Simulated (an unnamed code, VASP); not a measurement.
GeB4P: VASP beside the unnamed code

The input INCAR:

```
SYSTEM = GeB4P
PREC = Accurate
ENCUT = 520
EDIFF = 1E-6
ISMEAR = 0
SIGMA = 0.1
LREAL = .False.
LASPH = .True.
NELM = 80
ALGO = Fast
ISIF = 2
LWAVE = .False.
LCHARG = .False.
GGA = PE
NBANDS = 43
```

The input KPOINTS:

```
regular mesh
0
Gamma
  6 4 2
  0 0 0
```

File POSCAR:

```
GeB4P
1.0
    3.1725853151      0.0000000000      0.0000000000
    0.1300822426      4.8825904790      0.0000000000
    0.0624237344      0.0635751050      8.6636380372
Ge B P
2 8 2
Direct
    0.6571854514      0.4165824830      0.9543274914
    0.3165659428      0.9189280224      0.0538819780
    0.9547748284      0.4102241385      0.7365394281
    0.3650007056      0.9094057081      0.6531257489
    0.9049935106      0.2694328678      0.3078034471
    0.4063110415      0.7689435254      0.2849637537
    0.4501153970      0.2547869127      0.7031245101
    0.8952393691      0.7673185482      0.7040677909
    0.4159468934      0.1379923989      0.2721301871
    0.8866190528      0.6301576249      0.3340289317
    0.1120352076      0.9752550370      0.4489963965
    0.6352125999      0.5409727327      0.5470103366
```

Input for the unnamed code:

```yaml
crystal:
  lattice:
    - [3.1725853151, 0.0, 0.0]
    - [0.1300822426, 4.882590479, 0.0]
    - [0.0624237344, 0.063575105, 8.6636380372]
  atoms:
    - { symbol: Ge, position: [0.6571854514, 0.416582483, 0.9543274914] }
    - { symbol: Ge, position: [0.3165659428, 0.9189280224, 0.053881978] }
    - { symbol: B, position: [0.9547748284, 0.4102241385, 0.7365394281] }
    - { symbol: B, position: [0.3650007056, 0.9094057081, 0.6531257489] }
    - { symbol: B, position: [0.9049935106, 0.2694328678, 0.3078034471] }
    - { symbol: B, position: [0.4063110415, 0.7689435254, 0.2849637537] }
    - { symbol: B, position: [0.450115397, 0.2547869127, 0.7031245101] }
    - { symbol: B, position: [0.8952393691, 0.7673185482, 0.7040677909] }
    - { symbol: B, position: [0.4159468934, 0.1379923989, 0.2721301871] }
    - { symbol: B, position: [0.8866190528, 0.6301576249, 0.3340289317] }
    - { symbol: P, position: [0.1120352076, 0.975255037, 0.4489963965] }
    - { symbol: P, position: [0.6352125999, 0.5409727327, 0.5470103366] }
basis:
  ecutwfc: 420
kpoints:
  mp_grid: { grid: [6, 4, 2] }
hamiltonian:
  xc: pbe
scf:
  occupations: { method: gaussian, width: 0.1 }
  lower_state_search: "off"
output:
  forces: true
  stress: true
  eigenvalues: true
```

Change from the starting cell: the structure that the rattled cell fell into.

Alike in both runs: task single point; functional PBE; k mesh 6 × 4 × 2; occupations gaussian, width 0.1 eV; no spin polarisation.

```csv
,VASP,unnamed code
version,VASP 6.6.1,unnamed code
potentials or method,"VASP PAW PBE potentials, release 64 (Ge_d, B, P)","scalar-relativistic, plane waves, PAW"
plane-wave cutoff (eV),520,420
valence electrons in the cell,62,62
```

|  | VASP | unnamed code | unnamed code less VASP |
| --- | --- | --- | --- |
| gap on the k mesh at the Fermi level (eV) | none | none | - |
| pressure (GPa) | 0.8 | 0.9 | +0.09 |
| traceless stress, the component that is largest in VASP (GPa) | 1.14 | 1.19 | +0.049 |
| rms of the force components (eV/Å) | 0.245 | 0.241 | -0.0041 |

Atom by atom the forces differ by 0.008 eV/Å (rms over components). A gap of «none» marks a metal or a gap that the smearing closes. The functional is the same, so the differences come from potentials, cutoffs and numerics.

The k mesh is coarse, so the values compare programs but aren't converged.

Time and hardware:

|  | VASP | unnamed code |
| --- | --- | --- |
| wall time | not given | 17 s |
| run on | 1 core | 1 thread |
| processor | virtual AMD Turin | Arm Neoverse V1 |
| launch command | `mpirun -np 1 vasp_std > vasp.out` | `dft run input.yaml --threads 1 --pin off --max-ram 2560MiB --backend cpu --events-out ev --progress --plain --runs-dir out` |

Each time is that of a single run on a shared host, so it is rough. A time includes anything else that the run computed. The unnamed code was a development build.
